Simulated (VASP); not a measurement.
# SrAg3 in VASP: notebook

The runs below take SrAg3 through single point, with PBE.

All numbers are computed with VASP 6.6.1; they aren't measurements. Logs are shortened: lines on timing, memory, paths and dates and some standing lists are left out, and cuts for length are marked.

### Step 1. The cell of the first run

It takes space group P4/mmm (No. 123, tetragonal). Conventional cell: a = 4.571 Å, b = 4.571 Å, c = 4.708 Å, α = 90.00°, β = 90.00°, γ = 90.00°. Within 4.3 Å of Sr (site symmetry 4/mmm) lie 12 Ag at 3.23 to 3.28 Å. Within 4.3 Å of Ag (site symmetry mmm) lie 8 Ag at 3.23 to 3.28 Å and 4 Sr at 3.28 Å. Ag (site symmetry 4/mmm) has 4 Sr at 3.23 Å and 8 Ag at 3.28 Å within 4.3 Å.

### Step 2. Single point, PBE

INCAR

```
PREC = Accurate
ENCUT = 520
EDIFF = 1E-6
ISMEAR = 0
SIGMA = 0.05
LREAL = False
LASPH = True
NELM = 60
ALGO = Fast
ISIF = 2
LWAVE = False
LCHARG = False
GGA = PE
NBANDS = 30
```

KPOINTS

```
Automatic mesh
0
Gamma
  8 8 8
```

POSCAR

```
SrAg3
1.0
    4.5708679551      0.0000000000      0.0000000000
    0.0000000000      4.5708679551      0.0000000000
    0.0000000000      0.0000000000      4.7079939938
Sr Ag
1 3
Direct
    0.0000000000      0.0000000000      0.0000000000
    0.0000000000      0.5000000000      0.5000000000
    0.5000000000      0.5000000000      0.0000000000
    0.5000000000      0.0000000000      0.5000000000
```

Potentials or basis: VASP PAW PBE potentials, release 64 (Sr_sv, Ag).

The run is started by

```bash
cat potpaw_PBE.64/Sr_sv/POTCAR potpaw_PBE.64/Ag/POTCAR > POTCAR
mpirun -np 1 vasp_std > vasp.out
```

OUTCAR:

```text
PREC = Accurate
   ENCUT = 520
   EDIFF = 1E-6
   ISMEAR = 0
   LREAL = False
   LASPH = True
   NELM = 60
   ISIF = 2
   GGA = PE

 ion  position               nearest neighbor table
   1  0.000  0.000  0.000-   3 3.23   3 3.23   3 3.23   3 3.23   4 3.28   2 3.28   2 3.28   2 3.28
                             4 3.28   4 3.28   4 3.28   2 3.28
   2  0.000  0.500  0.500-   4 3.23   4 3.23   4 3.23   4 3.23   3 3.28   1 3.28   3 3.28   1 3.28
                             3 3.28   1 3.28   3 3.28   1 3.28
   3  0.500  0.500  0.000-   1 3.23   1 3.23   1 3.23   1 3.23   4 3.28   2 3.28   4 3.28   4 3.28
                             4 3.28   2 3.28   2 3.28   2 3.28
   4  0.500  0.000  0.500-   2 3.23   2 3.23   2 3.23   2 3.23   3 3.28   1 3.28   3 3.28   3 3.28
                             1 3.28   3 3.28   1 3.28   1 3.28

  LATTYP: Found a simple tetragonal cell.
 ALAT       =     4.5708679551
 C/A-ratio  =     1.0300000000

  Lattice vectors:

 A1 = (   4.5708679551,   0.0000000000,   0.0000000000)
 A2 = (   0.0000000000,   4.5708679551,   0.0000000000)
 A3 = (   0.0000000000,   0.0000000000,   4.7079939938)

Analysis of symmetry for initial positions (statically):
=====================================================================
 Subroutine PRICEL returns:
 Original cell was already a primitive cell.

 Routine SETGRP: Setting up the symmetry group for a
 simple tetragonal supercell.

 Subroutine GETGRP returns: Found 16 space group operations
 (whereof 16 operations were pure point group operations)
 out of a pool of 16 trial point group operations.

The static configuration has the point symmetry D_4h.

Analysis of symmetry for dynamics (positions and initial velocities):
=====================================================================
 Subroutine PRICEL returns:
 Original cell was already a primitive cell.

 Routine SETGRP: Setting up the symmetry group for a
 simple tetragonal supercell.

 Subroutine GETGRP returns: Found 16 space group operations
 (whereof 16 operations were pure point group operations)
 out of a pool of 16 trial point group operations.

The dynamic configuration has the point symmetry D_4h.

 Subroutine INISYM returns: Found 16 space group operations
 (whereof 16 operations are pure point group operations),
 and found     1 'primitive' translations

----------------------------------------------------------------------------------------

                                     Primitive cell

  volume of cell :      98.3633

  direct lattice vectors                    reciprocal lattice vectors
     4.570867955  0.000000000  0.000000000     0.218776830  0.000000000  0.000000000
     0.000000000  4.570867955  0.000000000     0.000000000  0.218776830  0.000000000
     0.000000000  0.000000000  4.707993994     0.000000000  0.000000000  0.212404689

  length of vectors
     4.570867955  4.570867955  4.707993994     0.218776830  0.218776830  0.212404689

  position of ions in fractional coordinates (direct lattice)
     0.000000000  0.000000000  0.000000000
     0.000000000  0.500000000  0.500000000
     0.500000000  0.500000000  0.000000000
     0.500000000  0.000000000  0.500000000

  ion indices of the primitive-cell ions
   primitive index   ion index
                 1           1
                 2           2
                 3           3
                 4           4

----------------------------------------------------------------------------------------

 KPOINTS: Automatic mesh

Automatic generation of k-mesh.
 Grid dimensions read from file:
 generate k-points for:    8    8    8

 Generating k-lattice:

  Cartesian coordinates                     Fractional coordinates (reciprocal lattice)
     0.027347104  0.000000000  0.000000000     0.125000000  0.000000000  0.000000000
     0.000000000  0.027347104  0.000000000     0.000000000  0.125000000  0.000000000
     0.000000000  0.000000000  0.026550586     0.000000000  0.000000000  0.125000000

  Length of vectors
     0.027347104  0.027347104  0.026550586

  Shift w.r.t. Gamma in fractional coordinates (k-lattice)
     0.000000000  0.000000000  0.000000000

 Subroutine IBZKPT returns following result:
 ===========================================

 Found     75 irreducible k-points:

 Following reciprocal coordinates:
            Coordinates               Weight
  0.000000  0.000000  0.000000      1.000000
  0.125000  0.000000  0.000000      4.000000
  0.250000  0.000000  0.000000      4.000000
  0.375000  0.000000  0.000000      4.000000
  0.500000  0.000000  0.000000      2.000000
  0.125000  0.125000  0.000000      4.000000
[... 16 lines left out ...]
  0.375000  0.125000  0.125000     16.000000
  0.500000  0.125000  0.125000      8.000000
 [... further k-points ...]
   k-points           NKPTS =     75   k-points in BZ     NKDIM =     75   number of bands    NBANDS=     30
   number of dos      NEDOS =    301   number of ions     NIONS =      4
   total plane-waves  NPLWV =  46656
   dimension x,y,z NGX =    36 NGY =   36 NGZ =   36
   dimension x,y,z NGXF=    72 NGYF=   72 NGZF=   72
   ions per type =               1   3
   NGX,Y,Z   is equivalent  to a cutoff of  13.09, 13.09, 12.71 a.u.
   NGXF,Y,Z  is equivalent  to a cutoff of  26.19, 26.19, 25.42 a.u.
 SYSTEM =  unknown system
   PREC   = accura    normal or accurate (medium, high low for compatibility)
   ISTART =      0    job   : 0-new  1-cont  2-samecut
   ICHARG =      2    charge: 1-file 2-atom 10-const
   ISPIN  =      1    spin polarized calculation?
   LNONCOLLINEAR =      F non collinear calculations
   LSORBIT =      F    spin-orbit coupling
   LASPH  =      T    aspherical Exc in radial PAW
   ENCUT  =  520.0 eV  38.22 Ry    6.18 a.u.   8.50  8.50  8.75*2*pi/ulx,y,z
   NELM   =     60;   NELMIN=  2; NELMDL= -5     # of ELM steps
   EDIFF  = 0.1E-05   stopping-criterion for ELM
   LREAL  =      F    real-space projection
   EDIFFG = 0.1E-04   stopping-criterion for IOM
   NSW    =      0    number of steps for IOM
   IBRION =     -1    ionic relax: 0-MD 1-quasi-New 2-CG
   NFREE  =      0    steps in history (QN), initial steepest desc. (CG)
   ISIF   =      2    stress and relaxation
   ISYM   =      2    0-nonsym 1-usesym 2-fastsym
   POTIM  = 0.5000    time-step for ionic-motion
   TEBEG  =    0.0;   TEEND  =   0.0 temperature during run
   PSTRESS=    0.0 pullay stress
   NELECT =      43.0000    total number of electrons
   NUPDOWN=      -1.0000    fix difference up-down
   EMIN   =  10.00;   EMAX   =-10.00  energy-range for DOS
   EFERMI =   0.00;   METHOD = LEGACY
   ISMEAR =     0;   SIGMA  =   0.05  broadening in eV -4-tet -1-fermi 0-gaus
   EFERMI_NEDOS =   21; number of points for ismear=-14 and -15
   IALGO  =     68    algorithm
   IMIX   =      4    mixing-type and parameters
     AMIX     =   0.40;   BMIX     =  1.00
     AMIX_MAG =   1.60;   BMIX_MAG =  1.00
  volume/ion in A,a.u.               =      24.59       165.95
  Fermi-wavevector in a.u.,A,eV,Ry     =   1.242472  2.347931 21.003808  1.543736
  Thomas-Fermi vector in A             =   2.376825
   LORBIT       =      0    0 simple, 1 ext, 2 COOP (PROOUT), +10 PAW based schemes
   GGA     = PE    functional components
   LHFCALC =     F    Hartree Fock is set to
   AEXX    =    0.0000 exact exchange contribution
   IVDW    =     0    specifies the selected vdW correction
   LEPSILON=     F    determine dielectric tensor
   LRPA    =     F    only Hartree local field effects (RPA)
 non-spin polarized calculation
 RMM-DIIS sequential band-by-band and
 Gauss-broadening in eV      SIGMA  =   0.05
  energy-cutoff  :      520.00
  volume of cell :       98.36
 maximum number of plane-waves:      2671
 NGX is ok and might be reduce to    36
   NGX = 17   NGY = 17   NGZ = 17

 number of electron      42.9999992 magnetization

 Free energy of the ion-electron system (eV)
  ---------------------------------------------------
  ext. energy  EPLUGINS =         0.00000000
  ---------------------------------------------------
  free energy    TOTEN  =        -9.93913687 eV

  energy without entropy =       -9.93561562  energy(sigma->0) =       -9.93737625

 E-fermi :   5.0209     XC(G=0): -10.1990

 val. band max:        5.0146044395   @ k =   0.2500   0.1250   0.3750
 cond. band min:       5.0364597003   @ k =   0.3750   0.0000   0.5000
 fundamental gap:      0.0218552608
 Fermi energy:         5.0208561684

 k-point     1 :       0.0000    0.0000    0.0000
  band No.  band energies     occupation
      1     -30.4708      2.00000
      2     -12.5186      2.00000
      3     -12.5186      2.00000
      4     -12.5186      2.00000
      5      -0.7922      2.00000
      6      -0.1784      2.00000
[... 22 lines left out ...]
     29      11.9616      0.00000
     30      12.2682      0.00000

 k-point     2 :       0.1250    0.0000    0.0000
  band No.  band energies     occupation
      1     -30.4704      2.00000
      2     -12.5315      2.00000
      3     -12.5191      2.00000
      4     -12.5189      2.00000
      5      -0.6514      2.00000
      6      -0.1369      2.00000
[... 22 lines left out ...]
     29      11.0911      0.00000
     30      12.1757      0.00000

 k-point     3 :       0.2500    0.0000    0.0000
  band No.  band energies     occupation
      1     -30.4695      2.00000
      2     -12.5622      2.00000
      3     -12.5203      2.00000
      4     -12.5195      2.00000
      5      -0.2614      2.00000
      6      -0.0297      2.00000
[... 22 lines left out ...]
     29       9.9334      0.00000
     30      12.2511      0.00000

 k-point     4 :       0.3750    0.0000    0.0000
  band No.  band energies     occupation
      1     -30.4685      2.00000
      2     -12.5925      2.00000
      3     -12.5215      2.00000
      4     -12.5201      2.00000
      5       0.0269      2.00000
      6       0.0815      2.00000
[... 22 lines left out ...]
     29      10.2090      0.00000
     30      12.0147      0.00000

 k-point     5 :       0.5000    0.0000    0.0000
  band No.  band energies     occupation
      1     -30.4682      2.00000
      2     -12.6050      2.00000
      3     -12.5220      2.00000
      4     -12.5203      2.00000
      5       0.0766      2.00000
      6       0.1266      2.00000
[... 22 lines left out ...]
     29      10.4587      0.00000
     30      11.5896      0.00000
[... 526 lines left out ...]
     29      11.6085      0.00000
     30      11.6997      0.00000

 k-point    22 :       0.2500    0.1250    0.1250
  band No.  band energies     occupation
      1     -30.4689      2.00000
      2     -12.5611      2.00000
      3     -12.5318      2.00000
      4     -12.5270      2.00000
      5      -0.0976      2.00000
      6       0.0169      2.00000
[... 22 lines left out ...]
     29      10.8600      0.00000
     30      12.0960      0.00000

 k-point    23 :       0.3750    0.1250    0.1250
  band No.  band energies     occupation
      1     -30.4680      2.00000
      2     -12.5890      2.00000
      3     -12.5323      2.00000
      4     -12.5268      2.00000
      5       0.0735      2.00000
      6       0.1314      2.00000
[... 22 lines left out ...]
     29      10.6513      0.00000
     30      11.3153      0.00000

 k-point    24 :       0.5000    0.1250    0.1250
  band No.  band energies     occupation
      1     -30.4677      2.00000
      2     -12.6005      2.00000
      3     -12.5324      2.00000
      4     -12.5267      2.00000
      5       0.1143      2.00000
      6       0.1988      2.00000
[... 22 lines left out ...]
     29      10.6733      0.00000
     30      10.9065      0.00000

 [... further k-points ...]

------------------------ aborting loop because EDIFF is reached ----------------------------------------

  FORCE on cell =-STRESS in cart. coord.  units (eV):
  Direction    XX          YY          ZZ          XY          YZ          ZX
  --------------------------------------------------------------------------------------
  -------------------------------------------------------------------------------------
  Total       -0.4171692     -0.4171692     -0.9516370      0.0000000      0.0000000     -0.0000000
  in kB       -6.7950015     -6.7950015    -15.5006050      0.0000000      0.0000000     -0.0000000
  external PRESSURE =      -9.6968693 kB  Pullay stress =       0.0000000 kB

 VOLUME and BASIS-vectors are now :
 -----------------------------------------------------------------------------
  energy-cutoff  :      520.00
  volume of cell :       98.36
      direct lattice vectors                 reciprocal lattice vectors
     4.570867955  0.000000000  0.000000000     0.218776830  0.000000000  0.000000000
     0.000000000  4.570867955  0.000000000     0.000000000  0.218776830  0.000000000
     0.000000000  0.000000000  4.707993994     0.000000000  0.000000000  0.212404689

 POSITION                                       TOTAL-FORCE (eV/Angst)
 -----------------------------------------------------------------------------------
      0.00000      0.00000      0.00000         0.000000      0.000000      0.000000
      0.00000      2.28543      2.35400         0.000000      0.000000      0.000000
      2.28543      2.28543      0.00000         0.000000      0.000000      0.000000
      2.28543      0.00000      2.35400         0.000000      0.000000      0.000000
 -----------------------------------------------------------------------------------
    total drift:                                0.000000      0.000000      0.000000

  FREE ENERGIE OF THE ION-ELECTRON SYSTEM (eV)
  ---------------------------------------------------
  free  energy   TOTEN  =        -9.9391368711 eV

  energy  without entropy=       -9.9356156236  energy(sigma->0) =       -9.93737625
```

Wall time 3.2 min (1 thread of Intel Xeon Platinum 8488C (Sapphire Rapids), shared host); peak memory 0.33 GiB.

Results:

| Quantity | Value |
| --- | --- |
| Free energy | -9.9391 eV |
| Pressure | -1.0 GPa |

Stress tensor (GPa, compression positive):
```
-0.68  0.00  0.00
 0.00 -0.68  0.00
 0.00  0.00 -1.55
```

Levels at points of the mesh, in eV from the Fermi level:
```csv
k point,band 17,band 18,band 19,band 20,band 21,band 22,band 23,band 24,band 25,band 26
"(0.00, 0.00, 0.00)",-3.68,-3.45,-3.45,-3.35,1.27,1.54,1.61,1.97,1.97,4.98
"(0.50, 0.00, 0.00)",-4.07,-3.79,-3.45,-3.40,-3.21,1.50,1.70,1.73,3.51,4.48
"(0.50, 0.50, 0.00)",-4.07,-4.07,-3.89,-2.79,-0.95,-0.85,-0.85,2.45,2.45,4.90
"(0.00, 0.00, 0.50)",-4.04,-3.71,-3.51,-3.34,-3.34,1.75,1.75,1.81,3.77,4.14
"(0.50, 0.00, 0.50)",-4.14,-4.09,-3.94,-2.82,-1.02,-1.02,-1.00,2.49,2.66,4.74
"(0.50, 0.50, 0.50)",-3.60,-3.56,-3.56,-0.23,-0.12,-0.07,-0.07,0.59,0.64,0.64
```

### Step 3. Single point, PBE

This run uses another cell than the first one, of 23.87 Å³/atom, 0.971 times its volume.

INCAR

```
SYSTEM = SrAg3
PREC = Accurate
ENCUT = 520
EDIFF = 1E-6
ISMEAR = 0
SIGMA = 0.05
LREAL = .FALSE.
LASPH = .TRUE.
NELM = 60
ALGO = Fast
ISIF = 2
LWAVE = .FALSE.
LCHARG = .TRUE.
GGA = PE
LELF = .TRUE.
LVHAR = .TRUE.
NBANDS = 30
```

KPOINTS

```
regular mesh
0
G
  8 8 8
  0 0 0
```

Changes to POSCAR since step 2:

```diff
@@ -2,5 +2,5 @@
 1.0
-    4.5708679551      0.0000000000      0.0000000000
+    4.5708679551      0.0000000000     -0.0228543398
     0.0000000000      4.5708679551      0.0000000000
-    0.0000000000      0.0000000000      4.7079939938
+   -0.0228543398      0.0000000000      4.5708679551
 Sr Ag
```

Potentials or basis: VASP PAW PBE potentials, release 64 (Sr_sv, Ag).

The run is started by

```bash
cat potpaw_PBE.64/Sr_sv/POTCAR potpaw_PBE.64/Ag/POTCAR > POTCAR
mpirun -np 1 vasp_std > vasp.out
```

Run time: 4.3 min. Hardware: 1 thread of Intel Xeon Platinum 8488C (Sapphire Rapids), shared host; peak memory 0.39 GiB.

The run converged. Its results:

```
Free energy : -9.9508 eV
Pressure    : 0.2 GPa
```

Levels at points of the mesh, in eV from the Fermi level:
| k point | band 18 | band 19 | band 20 | band 21 | band 22 | band 23 | band 24 | band 25 |
| --- | --- | --- | --- | --- | --- | --- | --- | --- |
| (0.00, 0.00, 0.00) | -3.43 | -3.42 | -3.42 | 1.47 | 1.47 | 1.86 | 1.88 | 1.90 |
| (0.50, 0.00, 0.00) | -3.79 | -3.47 | -3.42 | -3.31 | 1.65 | 1.66 | 1.78 | 3.76 |
| (0.00, 0.50, 0.00) | -3.79 | -3.47 | -3.42 | -3.31 | 1.64 | 1.67 | 1.78 | 3.76 |
| (0.50, 0.50, 0.00) | -4.15 | -3.96 | -2.90 | -1.03 | -0.92 | -0.92 | 2.56 | 2.56 |
| (0.50, 0.00, 0.50) | -4.14 | -3.96 | -2.90 | -1.03 | -0.98 | -0.87 | 2.54 | 2.59 |
| (0.50, 0.50, 0.50) | -3.59 | -3.58 | -0.18 | -0.13 | -0.08 | -0.04 | 0.61 | 0.65 |

### Step 4. Single point, PBE (atom 4 (Ag) moved 0.12 Å along x)

INCAR

```
  ALGO = Fast
  EDIFF = 1E-6
  ENCUT = 520
  GGA = PE
  ISIF = 2
  ISMEAR = 0
  LASPH = T
  LCHARG = F
  LREAL = F
  LWAVE = F
  NBANDS = 30
  NELM = 100
  PREC = Accurate
  SIGMA = 0.05
```

KPOINTS

```
k-points
0
Gamma
  8 8 8
```

POSCAR

```
SrAg3
1.0
    4.5708679551      0.0000000000      0.0000000000
    0.0000000000      4.5708679551      0.0000000000
    0.0000000000      0.0000000000      4.5708679551
Sr Ag
1 3
Direct
    0.0000000000      0.0000000000      0.0000000000
    0.0000000000      0.5000000000      0.5000000000
    0.5000000000      0.5000000000      0.0000000000
    0.5262532196      0.0000000000      0.5000000000
```

The run is started by

```bash
cat potpaw_PBE.64/Sr_sv/POTCAR potpaw_PBE.64/Ag/POTCAR > POTCAR
mpirun -np 1 vasp_std > vasp.out
```

Wall time 6.4 min (1 thread of Intel Xeon Platinum 8488C (Sapphire Rapids), shared host); peak memory 0.43 GiB.

The run converged. Its results:

```
Free energy   : -9.9339 eV
Pressure      : 0.3 GPa
Largest force : 0.284 eV/Å
```

Forces on the atoms (eV/Å):
```
Sr   0.277  0.000  0.000
Ag   0.001  0.000  0.000
Ag   0.007  0.000  0.000
Ag  -0.284  0.000  0.000
```

Levels at points of the mesh, in eV from the Fermi level:
| k point | band 18 | band 19 | band 20 | band 21 | band 22 | band 23 | band 24 | band 25 |
| --- | --- | --- | --- | --- | --- | --- | --- | --- |
| (0.00, 0.00, 0.00) | -3.43 | -3.43 | -3.42 | 1.42 | 1.48 | 1.88 | 1.88 | 1.94 |
| (0.50, 0.00, 0.00) | -3.80 | -3.47 | -3.43 | -3.29 | 1.66 | 1.66 | 1.78 | 3.76 |
| (0.00, 0.50, 0.00) | -3.79 | -3.47 | -3.42 | -3.30 | 1.65 | 1.66 | 1.76 | 3.77 |
| (0.00, 0.00, 0.50) | -3.79 | -3.47 | -3.43 | -3.30 | 1.66 | 1.67 | 1.79 | 3.75 |
| (0.50, 0.50, 0.00) | -4.15 | -3.96 | -2.90 | -1.08 | -0.93 | -0.86 | 2.57 | 2.57 |
| (0.00, 0.50, 0.50) | -4.14 | -3.97 | -2.89 | -1.02 | -0.93 | -0.93 | 2.57 | 2.58 |
| (0.50, 0.00, 0.50) | -4.13 | -3.93 | -2.89 | -1.04 | -0.92 | -0.90 | 2.56 | 2.56 |
| (0.50, 0.50, 0.50) | -3.59 | -3.59 | -0.23 | -0.09 | -0.09 | -0.03 | 0.66 | 0.66 |

Caveat: the cell differs from its parent crystal (atom 4 (Ag) moved 0.12 Å along x).

### Step 5. Summary

| cell | gap on the mesh (eV) | pressure (GPa) |
| --- | --- | --- |
| a = 4.571, b = 4.571, c = 4.708 Å, 4 atoms | none | -1.0 |
| a = 4.571 Å, angles 90.0, 90.6, 90.0°, 4 atoms | none | 0.2 |
| a = 4.571 Å, 4 atoms | none | 0.3 |

Alike in all rows: task single point; level PBE; potentials or basis VASP PAW PBE potentials, release 64 (Sr_sv, Ag); no spin polarisation; k mesh 8 × 8 × 8; cutoff (eV) 520; smearing gaussian 0.05 eV.

Total energies depend on the potentials used, so only differences within one code and one set of settings carry meaning.
